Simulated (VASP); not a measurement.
A run of VASP 6.6.1 is set up as follows.

The input INCAR:

```
SYSTEM = ScIn2Sb3
PREC = Accurate
ENCUT = 500
EDIFF = 1E-6
ISMEAR = 0
SIGMA = 0.2
LREAL = .False.
LASPH = .True.
NELM = 120
ALGO = Normal
ISIF = 2
LWAVE = .False.
LCHARG = .True.
GGA = PE
LELF = .True.
LVHAR = .True.
NBANDS = 35
GGA_COMPAT = .False.
```

File KPOINTS:

```
regular mesh
0
Gamma
  4 4 2
  0 0 0
```

POSCAR

```
ScIn2Sb3
1.0
    3.5219540920      0.0000000000      0.0000000000
    0.0000000000      3.5219540920      0.0000000000
    0.0000000000      0.0000000000     12.4484959893
Sc In Sb
1 2 3
Direct
    0.0000000000      0.0000000000      0.0000000000
    0.5000000000      0.5000000000      0.8442059906
    0.5000000000      0.5000000000      0.1557940094
    0.0000000000      0.0000000000      0.6773617668
    0.0000000000      0.0000000000      0.3226382332
    0.5000000000      0.5000000000      0.5000000000
```

Potentials or basis: VASP PAW PBE potentials, release 64 (Sc_sv, In_d, Sb).

Launch:

```console
$ cat potpaw_PBE.64/Sc_sv/POTCAR potpaw_PBE.64/In_d/POTCAR potpaw_PBE.64/Sb/POTCAR > POTCAR
$ mpirun -np 1 vasp_std > vasp.out
```

Task: Predict the pressure.

Result: 0.0 GPa.

Task: Estimate the band gap on the k mesh.

Result: Zero (bands 26 and 27 overlap by 2.45 eV).

Task: Estimate the largest force.

Result: 0.005 eV/Å.

Forces in eV/Å, atoms in the order of the input:
```
Sc   0.000  0.000  0.000
In   0.000  0.000  0.001
In   0.000  0.000 -0.001
Sb   0.000  0.000  0.005
Sb   0.000  0.000 -0.005
Sb   0.000  0.000  0.000
```

Caveat: the k points lie up to 0.45 Å⁻¹ apart, too coarse for converged energies and pressures of a metal; spin-orbit coupling is left out, which moves the levels of the heavy elements.

Run time: the PBE single point behind this (6 atoms in its input) took 75 s (wall time) on one MPI rank of Intel Xeon 8481C. The host was shared with other jobs, which can slow a run.
